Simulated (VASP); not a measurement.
Write the native input for VASP 6.6.1 that does the following.

* Task: single point
* Functional: PBE
* Potentials or basis: VASP PAW PBE potentials, release 64 (Ba_sv, Te)
* Cutoff: 520 eV
* k mesh: 4 × 4 × 4
* Occupations: gaussian, width 0.01 eV
* Spin: no spin polarisation
* Dipole correction: no
* Further INCAR settings: ALGO = Normal; EDIFF = 1e-06; NBANDS = 15

The structure of BaTe lies in POSCAR:

```
BaTe
1.0
    0.0000000000      3.9141586622      3.9141586622
    3.9141586622      0.0000000000      3.9141586622
    3.9141586622      3.9141586622      0.0000000000
Ba Te
1 1
Direct
    0.0000000000      0.0000000000      0.0000000000
    0.2500000000      0.2500000000      0.2500000000
```

The input as run:

INCAR

```
ALGO = Normal
EDIFF = 1E-6
ENCUT = 520
GGA = PE
ISIF = 2
ISMEAR = 0
LASPH = True
LCHARG = False
LREAL = False
LWAVE = False
NBANDS = 15
NELM = 100
PREC = Accurate
SIGMA = 0.01
```

KPOINTS

```
k-points
0
Gamma
  4 4 4
```

Potentials or basis: VASP PAW PBE potentials, release 64 (Ba_sv, Te).

Run with:

```sh
$ cat potpaw_PBE.64/Ba_sv/POTCAR potpaw_PBE.64/Te/POTCAR > POTCAR
$ mpirun -np 1 vasp_std > vasp.out
```

It gave:

The pressure is 0.2 GPa. The band gap on the k mesh is 2.58 eV (least direct gap 2.92 eV).

Caveat: the structure was generated, so it needn't be the stable form of BaTe; spin-orbit coupling is left out, which moves the levels of the heavy elements.

Run time: 18 s on 1 thread of Intel(R) Xeon(R) Platinum 8488C (Sapphire Rapids) (shared host), peak memory 0.25 GiB.
